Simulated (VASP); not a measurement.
# Os (P-1) in VASP: further runs

Runs on Os. Level: PBEsol. Tasks: electric field gradients.

All numbers are computed with VASP 6.6.1; they aren't measurements. Logs are shortened: lines on timing, memory, paths and dates and some standing lists are left out, and cuts for length are marked.

## Step 1: The cell of the first run

The typed cell holds 2 atoms: a = 2.734 Å, b = 2.758 Å, c = 4.320 Å, α = 90.41°, β = 91.14°, γ = 120.85°.

## Step 2: Electric field gradients, PBEsol (equal xy, yz and zx shear strains of -2 %)

INCAR reads:

```
SYSTEM = Os
PREC = Accurate ; ENCUT = 520
EDIFF = 1E-8 ; ISMEAR = -1
SIGMA = 0.08 ; LREAL = .False.
LASPH = .True. ; NELM = 60
ALGO = Normal ; ISIF = 2
LWAVE = .False. ; LCHARG = .False.
GGA = PS ; LEFG = .True.
NBANDS = 15
```

KPOINTS reads:

```
regular mesh
0
Gamma
  17 17 10
  0 0 0
```

POSCAR reads:

```
Os
1.0
    2.7340999755     -0.0273409998     -0.0273409998
   -1.3907279882      2.3814705352     -0.0100075005
   -0.0431970000     -0.0431970000      4.3197000000
Os
2
Direct
    0.3333333333      0.6666666667      0.2500000000
    0.6666666667      0.3333333333      0.7500000000
```

Potentials or basis: VASP PAW PBE potentials, release 64 (Os).

Launch:

```sh
cat potpaw_PBE.64/Os/POTCAR > POTCAR
mpirun -np 1 vasp_std > vasp.out
```

OUTCAR:

```text
SYSTEM = Os
   PREC = Accurate
   ENCUT = 520
   EDIFF = 1E-8
   ISMEAR = -1
   LREAL = .False.
   LASPH = .True.
   NELM = 60
   ISIF = 2
   GGA = PS

 ion  position               nearest neighbor table
   1  0.333  0.667  0.250-   2 2.63   2 2.65   2 2.67   2 2.69   2 2.70   2 2.70
   2  0.667  0.333  0.750-   1 2.63   1 2.65   1 2.67   1 2.69   1 2.70   1 2.70

  LATTYP: Found a triclinic cell.
 ALAT       =     2.7107137577
 B/A-ratio  =     1.0087281861
 C/A-ratio  =     1.5937248764
 COS(alpha) =     0.0198960208
 COS(beta)  =     0.0274156886
 COS(gamma) =     0.4869832429

  Lattice vectors:

 A1 = (   1.3433719873,   2.3541295354,  -0.0373485003)
 A2 = (   2.7340999755,  -0.0273409998,  -0.0273409998)
 A3 = (   0.0431970000,   0.0431970000,  -4.3197000000)

Analysis of symmetry for initial positions (statically):
=====================================================================
 Subroutine PRICEL returns:
 Original cell was already a primitive cell.

 Routine SETGRP: Setting up the symmetry group for a
 triclinic supercell.

 Subroutine GETGRP returns: Found  2 space group operations
 (whereof  2 operations were pure point group operations)
 out of a pool of  2 trial point group operations.

The static configuration has the point symmetry S_2 .

Analysis of symmetry for dynamics (positions and initial velocities):
=====================================================================
 Subroutine PRICEL returns:
 Original cell was already a primitive cell.

 Routine SETGRP: Setting up the symmetry group for a
 triclinic supercell.

 Subroutine GETGRP returns: Found  2 space group operations
 (whereof  2 operations were pure point group operations)
 out of a pool of  2 trial point group operations.

The dynamic configuration has the point symmetry S_2 .

 Subroutine INISYM returns: Found  2 space group operations
 (whereof  2 operations are pure point group operations),
 and found     1 'primitive' translations

----------------------------------------------------------------------------------------

                                     Primitive cell

  volume of cell :      27.9564

[... 137 lines left out ...]
 val. band max:        9.3513831008   @ k =   0.4706   0.3529   0.3000
 cond. band min:       9.3527877331   @ k =  -0.2353   0.4706  -0.0000
 fundamental gap:      0.0014046323
 Fermi energy:         9.3518432656

 k-point     1 :       0.0000    0.0000    0.0000
  band No.  band energies     occupation
      1      -1.6827      2.00000
      2       1.4866      2.00000
      3       6.0250      2.00000
      4       6.4678      2.00000
      5       6.4681      2.00000
      6       6.8912      2.00000
      7       7.2809      2.00000
      8       7.7022      2.00000
      9       7.8441      2.00000
     10       9.3193      1.20073
     11      10.9453      0.00000
     12      11.0600      0.00000
     13      18.3844      0.00000
     14      23.3596      0.00000
[... 401 lines left out ...]
      2       2.2852      2.00000
      3       5.1893      2.00000
      4       6.3025      2.00000
      5       6.6334      2.00000
      6       6.9563      2.00000
      7       7.0456      2.00000
      8       7.4004      2.00000
      9       7.9148      2.00000
     10       7.9729      2.00000
     11      11.3436      0.00000
     12      14.3485      0.00000
     13      18.2578      0.00000
     14      25.0849      0.00000
     15      27.1193      0.00000

 [... further k-points ...]

------------------------ aborting loop because EDIFF is reached ----------------------------------------

  FORCE on cell =-STRESS in cart. coord.  units (eV):
  Direction    XX          YY          ZZ          XY          YZ          ZX
  --------------------------------------------------------------------------------------
  -------------------------------------------------------------------------------------
  Total       -0.3086344     -0.2619192     -0.3681851      0.9887042      0.9461675      0.9457284
  in kB      -17.6877714    -15.0105311    -21.1006064     56.6624205     54.2246556     54.1994881
  external PRESSURE =     -17.9329696 kB  Pullay stress =       0.0000000 kB

 VOLUME and BASIS-vectors are now :
 -----------------------------------------------------------------------------
  energy-cutoff  :      520.00
  volume of cell :       27.96
      direct lattice vectors                 reciprocal lattice vectors
     2.734099975 -0.027341000 -0.027341000     0.367958403  0.214904351  0.005828628
    -1.390727988  2.381470535 -0.010007501     0.004266852  0.422418298  0.004266851
    -0.043197000 -0.043197000  4.319700000     0.002338832  0.002338832  0.231544334

 POSITION                                       TOTAL-FORCE (eV/Angst)
 -----------------------------------------------------------------------------------
     -0.02658      1.56773      1.06414         0.064136      0.002264      0.017298
      1.32676      0.74320      3.21821        -0.064136     -0.002264     -0.017298
 -----------------------------------------------------------------------------------
    total drift:                                0.000000     -0.000000      0.000000

  FREE ENERGIE OF THE ION-ELECTRON SYSTEM (eV)
  ---------------------------------------------------
  free  energy   TOTEN  =       -24.4671248837 eV

  energy  without entropy=      -24.4397249151  energy(sigma->0) =      -24.45342490

 Electric field gradients (V/A^2)
---------------------------------------------------------------------
 ion       V_xx      V_yy      V_zz      V_xy      V_xz      V_yz
---------------------------------------------------------------------
   1      41.335    39.966   -81.302   -23.174   -23.165   -23.233
   2      41.335    39.966   -81.302   -23.174   -23.165   -23.233
---------------------------------------------------------------------

 Electric field gradients after diagonalization (V/A^2)
 (convention: |V_zz| > |V_xx| > |V_yy|)
----------------------------------------------------------------------
 ion       V_xx      V_yy      V_zz     asymmetry (V_yy - V_xx)/ V_zz
----------------------------------------------------------------------
   1      63.837    27.370   -91.206       0.400
   2      63.837    27.370   -91.206       0.400
----------------------------------------------------------------------

           NMR quadrupolar parameters

 Cq : quadrupolar parameter    Cq=e*Q*V_zz/h
 eta: asymmetry parameters     (V_yy - V_xx)/ V_zz
 Q  : nuclear electric quadrupole moment in mb (millibarn)
----------------------------------------------------------------------
 ion       Cq(MHz)       eta       Q (mb)
----------------------------------------------------------------------
   1      -0.221       0.400       1.000
   2      -0.221       0.400       1.000
----------------------------------------------------------------------
```

It took 13 min on 1 thread of AMD EPYC (Zen 3), shared host; peak memory 0.56 GiB.

What came out:

```
Free energy                             : -24.4671 eV
Pressure                                : -1.8 GPa
Largest force                           : 0.066 eV/Å
Band gap on the k mesh                  : zero (bands 8 and 9 overlap by 4.00 eV)
Largest electric field gradient by atom : Os -91.2 V/Å²
```

Forces in eV/Å, atoms in the order of the input:
```
Os   0.064  0.002  0.017
Os  -0.064 -0.002 -0.017
```

Electric field gradients, principal values (V/Å²):
```tsv
atom	least	middle	greatest (by size)
1 Os	27.370	63.837	-91.206
2 Os	27.370	63.837	-91.206
```

Caveat: the cell differs from its parent crystal (equal xy, yz and zx shear strains of -2 %); without QUAD_EFG the Cq values of the log hold for a quadrupole moment of 1 mb, not for the nuclei; the PAW data sets were made with another functional, which shifts forces and pressure a little; spin-orbit coupling is left out, which moves the levels of the heavy elements.

## Step 3: Electric field gradients, PBEsol (equal xy, yz and zx shear strains of +1 %)

INCAR reads:

```
ALGO = Normal ; EDIFF = 1E-8
ENCUT = 520 ; GGA = PS
ISIF = 2 ; ISMEAR = -1
LASPH = T ; LCHARG = F
LEFG = T ; LREAL = F
LWAVE = F ; NBANDS = 15
NELM = 100 ; PREC = Accurate
SIGMA = 0.08
```

KPOINTS reads:

```
k-points
0
Gamma
  17 17 10
```

POSCAR reads:

```
Os
1.0
    2.7340999755      0.0136704999      0.0136704999
   -1.3552109876      2.3609647854      0.0050037502
    0.0215985000      0.0215985000      4.3197000000
Os
2
Direct
    0.3333333333      0.6666666667      0.2500000000
    0.6666666667      0.3333333333      0.7500000000
```

Potentials or basis: VASP PAW PBE potentials, release 64 (Os).

Launch:

```sh
cat potpaw_PBE.64/Os/POTCAR > POTCAR
mpirun -np 1 vasp_std > vasp.out
```

OUTCAR:

```text
EDIFF = 1E-8
   ENCUT = 520
   GGA = PS
   ISIF = 2
   ISMEAR = -1
   LASPH = T
   LREAL = F
   NELM = 100
   PREC = Accurate

 ion  position               nearest neighbor table
   1  0.333  0.667  0.250-   2 2.66   2 2.66   2 2.67   2 2.68   2 2.69   2 2.70
   2  0.667  0.333  0.750-   1 2.66   1 2.66   1 2.67   1 2.68   1 2.69   1 2.70

  LATTYP: Found a triclinic cell.
 ALAT       =     2.7460109808
 B/A-ratio  =     2.3226057599
 C/A-ratio  =     0.9956873247
 COS(alpha) =     0.0006537094
 COS(beta)  =     0.5064876926
 COS(gamma) =     0.6347386510

  Lattice vectors:

 A1 = (  -1.3788889879,  -2.3746352853,  -0.0186742501)
 A2 = (  -0.0020795003,  -4.7140015707,   4.2960219997)
 A3 = (  -2.7340999755,  -0.0136704999,  -0.0136704999)

Analysis of symmetry for initial positions (statically):
=====================================================================
 Subroutine PRICEL returns:
 Original cell was already a primitive cell.

 Routine SETGRP: Setting up the symmetry group for a
 triclinic supercell.

 Subroutine GETGRP returns: Found  2 space group operations
 (whereof  2 operations were pure point group operations)
 out of a pool of  2 trial point group operations.

The static configuration has the point symmetry S_2 .

Analysis of symmetry for dynamics (positions and initial velocities):
=====================================================================
 Subroutine PRICEL returns:
 Original cell was already a primitive cell.

 Routine SETGRP: Setting up the symmetry group for a
 triclinic supercell.
[... 577 lines left out ...]
      3       5.1394      2.00000
      4       6.2810      2.00000
      5       6.5446      2.00000
      6       7.0233      2.00000
      7       7.1550      2.00000
      8       7.4080      2.00000
      9       7.9191      2.00000
     10       7.9738      2.00000
     11      11.3705      0.00000
     12      14.3118      0.00000
     13      18.2236      0.00000
     14      24.9678      0.00000
     15      27.1076      0.00000

 [... further k-points ...]

------------------------ aborting loop because EDIFF is reached ----------------------------------------

  FORCE on cell =-STRESS in cart. coord.  units (eV):
  Direction    XX          YY          ZZ          XY          YZ          ZX
  --------------------------------------------------------------------------------------
  -------------------------------------------------------------------------------------
  Total       -0.3492543     -0.3381440     -0.4556490     -0.4877325     -0.4654766     -0.4653666
  in kB      -20.0111390    -19.3745540    -26.1072100    -27.9454913    -26.6702978    -26.6639969
  external PRESSURE =     -21.8309677 kB  Pullay stress =       0.0000000 kB

 VOLUME and BASIS-vectors are now :
 -----------------------------------------------------------------------------
  energy-cutoff  :      520.00
  volume of cell :       27.96
      direct lattice vectors                 reciprocal lattice vectors
     2.734099975  0.013670500  0.013670500     0.364718639  0.209357239 -0.002870379
    -1.355210988  2.360964785  0.005003750    -0.002101264  0.422353974 -0.002101264
     0.021598500  0.021598500  4.319700000    -0.001151786 -0.001151786  0.231509076

 POSITION                                       TOTAL-FORCE (eV/Angst)
 -----------------------------------------------------------------------------------
      0.01329      1.58393      1.08782        -0.011901      0.000343      0.003764
      1.38720      0.81230      3.25056         0.011901     -0.000343     -0.003764
 -----------------------------------------------------------------------------------
    total drift:                                0.000000     -0.000000      0.000000

  FREE ENERGIE OF THE ION-ELECTRON SYSTEM (eV)
  ---------------------------------------------------
  free  energy   TOTEN  =       -24.4889329969 eV

  energy  without entropy=      -24.4619212686  energy(sigma->0) =      -24.47542713

 Electric field gradients (V/A^2)
---------------------------------------------------------------------
 ion       V_xx      V_yy      V_zz      V_xy      V_xz      V_yz
---------------------------------------------------------------------
   1      40.461    40.154   -80.614    12.163    11.971    11.982
   2      40.461    40.154   -80.614    12.163    11.971    11.982
---------------------------------------------------------------------

 Electric field gradients after diagonalization (V/A^2)
 (convention: |V_zz| > |V_xx| > |V_yy|)
----------------------------------------------------------------------
 ion       V_xx      V_yy      V_zz     asymmetry (V_yy - V_xx)/ V_zz
----------------------------------------------------------------------
   1      54.593    28.144   -82.736       0.320
   2      54.593    28.144   -82.736       0.320
----------------------------------------------------------------------

           NMR quadrupolar parameters

 Cq : quadrupolar parameter    Cq=e*Q*V_zz/h
 eta: asymmetry parameters     (V_yy - V_xx)/ V_zz
 Q  : nuclear electric quadrupole moment in mb (millibarn)
----------------------------------------------------------------------
 ion       Cq(MHz)       eta       Q (mb)
----------------------------------------------------------------------
   1      -0.200       0.320       1.000
   2      -0.200       0.320       1.000
----------------------------------------------------------------------
```

OSZICAR:

```text
N       E                     dE             d eps       ncg     rms          rms(c)
DAV:   1     0.101257943624E+03    0.10126E+03   -0.74516E+03 43396   0.103E+03
DAV:   2    -0.212535130684E+02   -0.12251E+03   -0.10735E+03 44067   0.328E+02
DAV:   3    -0.260084321615E+02   -0.47549E+01   -0.45981E+01 59068   0.568E+01
DAV:   4    -0.260431200893E+02   -0.34688E-01   -0.34637E-01 46761   0.503E+00
DAV:   5    -0.260433072533E+02   -0.18716E-03   -0.18714E-03 59523   0.344E-01    0.243E+01
DAV:   6    -0.248419232442E+02    0.12014E+01   -0.10251E+00 55245   0.861E+00    0.108E+01
DAV:   7    -0.244984098412E+02    0.34351E+00   -0.66953E-01 56484   0.685E+00    0.560E-01
DAV:   8    -0.244919626483E+02    0.64472E-02   -0.69888E-03 44227   0.631E-01    0.347E-01
DAV:   9    -0.244889346068E+02    0.30280E-02   -0.16661E-03 54006   0.423E-01    0.527E-02
DAV:  10    -0.244889538632E+02   -0.19256E-04   -0.61244E-05 55231   0.683E-02    0.120E-02
DAV:  11    -0.244889337846E+02    0.20079E-04   -0.44131E-06 50639   0.221E-02    0.139E-03
DAV:  12    -0.244889331858E+02    0.59887E-06   -0.11083E-07 55350   0.324E-03    0.831E-04
DAV:  13    -0.244889330489E+02    0.13689E-06   -0.24327E-09 37104   0.444E-04    0.280E-04
DAV:  14    -0.244889330136E+02    0.35222E-07   -0.33375E-10 29544   0.146E-04    0.986E-05
DAV:  15    -0.244889330027E+02    0.10906E-07   -0.67977E-11 28424   0.985E-05    0.815E-05
DAV:  16    -0.244889329969E+02    0.58060E-08   -0.97759E-12 26072   0.302E-05
   1 F= -.24488933E+02 E0= -.24475427E+02  d E =-.270117E-01
```

stdout:

```text
POSCAR found type information on POSCAR Os
 POSCAR found :  1 types and       2 ions
 scaLAPACK will be used
 -----------------------------------------------------------------------------
[... 27 lines left out ...]
     0.0000920    -0.0748893    -0.1762241    -0.3359023    -0.1760412    -0.0018515
     0.0001268    -0.0748893    -0.1762241    -0.3359022    -0.1760412    -0.0018515
     0.0001746    -0.0748893    -0.1762241    -0.3359022    -0.1760412    -0.0018515

     0.0000668   -11.2057407   -11.0409370    64.0825208   -11.0316189    -0.1418135
     0.0000920   -11.2017377   -11.0381582    64.0455624   -11.0288436    -0.1417628
     0.0001268   -11.1957481   -11.0340349    63.9894195   -11.0247257    -0.1416861
     0.0001746   -11.1868300   -11.0279499    63.9045039   -11.0186490    -0.1415708
```

Wall time 9.2 min (1 thread of Intel Xeon 8481C, shared host); peak memory 0.6 GiB.

What came out:

```yaml
Free_energy: -24.4889 eV
Pressure: -2.2 GPa
Largest_force: 0.012 eV/Å
Band_gap_on_the_k_mesh: zero (bands 8 and 9 overlap by 4.03 eV)
Largest_electric_field_gradient_by_atom: Os -82.7 V/Å²
```

Forces on the atoms (eV/Å):
```
Os  -0.012  0.000  0.004
Os   0.012  0.000 -0.004
```

Electric field gradients, principal values (V/Å²):
| atom | least | middle | greatest (by size) |
| --- | --- | --- | --- |
| 1 Os | 28.144 | 54.593 | -82.736 |
| 2 Os | 28.144 | 54.593 | -82.736 |

Caveat: the cell differs from its parent crystal (equal xy, yz and zx shear strains of +1 %); without QUAD_EFG the Cq values of the log hold for a quadrupole moment of 1 mb, not for the nuclei; the PAW data sets were made with another functional, which shifts forces and pressure a little; spin-orbit coupling is left out, which moves the levels of the heavy elements.
